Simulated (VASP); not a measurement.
Set up this calculation in VASP 6.6.1, as the native input.

* Task: single point
* Functional: PBEsol
* Potentials or basis: VASP PAW PBE potentials, release 64 (Cd, F)
* Cutoff: 600 eV
* k mesh: 4 × 4 × 4
* Occupations: gaussian, width 0.01 eV
* Spin: no spin polarisation
* Dipole correction: no
* Further INCAR settings: ALGO = Normal; EDIFF = 1e-06; NBANDS = 20

The structure of CdF2 lies in POSCAR:

```
CdF2
1.0
    0.0000000000      2.6825809990      2.6825809990
    2.6825809990      0.0000000000      2.6825809990
    2.6825809990      2.6825809990      0.0000000000
Cd F
1 2
Direct
    0.0000000000      0.0000000000      0.0000000000
    0.2500000000      0.2500000000      0.2500000000
    0.7500000000      0.7500000000      0.7500000000
```

The input as run:

INCAR

```
SYSTEM = CdF2
  PREC = Accurate
  ENCUT = 600
  EDIFF = 1E-6
  ISMEAR = 0
  SIGMA = 0.01
  LREAL = .False.
  LASPH = .True.
  NELM = 120
  ALGO = Normal
  ISIF = 2
  LWAVE = .False.
  LCHARG = .False.
  GGA = PS
  NBANDS = 20
  GGA_COMPAT = .False.
```

KPOINTS

```
Automatic mesh
0
Gamma
  4 4 4
  0 0 0
```

Potentials or basis: VASP PAW PBE potentials, release 64 (Cd, F).

The run is started by

```bash
$ cat potpaw_PBE.64/Cd/POTCAR potpaw_PBE.64/F/POTCAR > POTCAR
$ mpirun -np 1 vasp_std > vasp.out
```

It gave:

```json
{"Pressure": "1.9 GPa", "Band gap on the k mesh": "2.95 eV, indirect (least direct gap 3.42 eV)"}
```

Caveat: the k points lie up to 0.51 Å⁻¹ apart; the PAW data sets were made with another functional, which shifts forces and pressure a little.

Wall time 14 s on 1 thread of Intel Xeon 8259CL, with other jobs on the host, peak memory 0.16 GiB.
